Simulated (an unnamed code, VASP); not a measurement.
## B2AsH2: VASP beside the unnamed code

```
B H As
1.0
     0.00000    2.78356    5.12974
     1.57210    0.00000    5.12974
     1.57210    2.78356    0.00000
B H As
2 2 1
Cartesian
  2.3581 4.1753 7.6946
  0.7860 1.3918 2.5649
  1.5721 2.7836 2.9978
  1.5721 2.7836 7.2617
  0.0000 0.0000 0.0000
```

Change from the starting cell: species swapped into the SrFe2As2 type (Fmmm, No. 69).

Alike in both runs: functional PBE; k mesh 14 × 14 × 14; occupations gaussian, width 0.1 eV; no spin polarisation.

The unnamed code relaxed the structure, and its values are those at the end. VASP's run is a single point on that final structure, the one shown.

|  | VASP | unnamed code |
| --- | --- | --- |
| version | VASP 6.6.1 | unnamed code |
| potentials or method | VASP PAW PBE potentials, release 64 (B, H, As) | scalar-relativistic, plane waves, PAW |
| plane-wave cutoff (eV) | 520 | 420 |
| valence electrons in the cell | 13 | 23 |

|  | VASP | unnamed code | unnamed code less VASP |
| --- | --- | --- | --- |
| gap on the k mesh at the Fermi level (eV) | none | none | - |
| pressure (GPa) | -0.1 | 0.0 | +0.12 |

A gap of «none» marks a metal or a gap that the smearing closes. VASP's potentials hold 13 valence electrons a cell and the unnamed code's 23, so a difference there can come from the potentials and not from the codes.

Time and hardware:

|  | VASP | unnamed code |
| --- | --- | --- |
| wall time | not given | 6.2 min |
| run on | 1 core | 1 thread |
| processor | Intel Xeon 8259CL | Intel Xeon at 2.5 GHz (Skylake/Cascade Lake) |
| launch command | `mpirun -np 1 vasp_std > vasp.out` | `dft run input.yaml --threads 1 --pin off --max-ram 2560MiB --backend cpu --events-out ev --progress --plain --runs-dir out` |

Each time is that of a single run on a host shared with other jobs, which can slow it. The unnamed code's time covers its whole relaxation, of 8 steps. The unnamed code was a development build. These times show the scale of the cost.
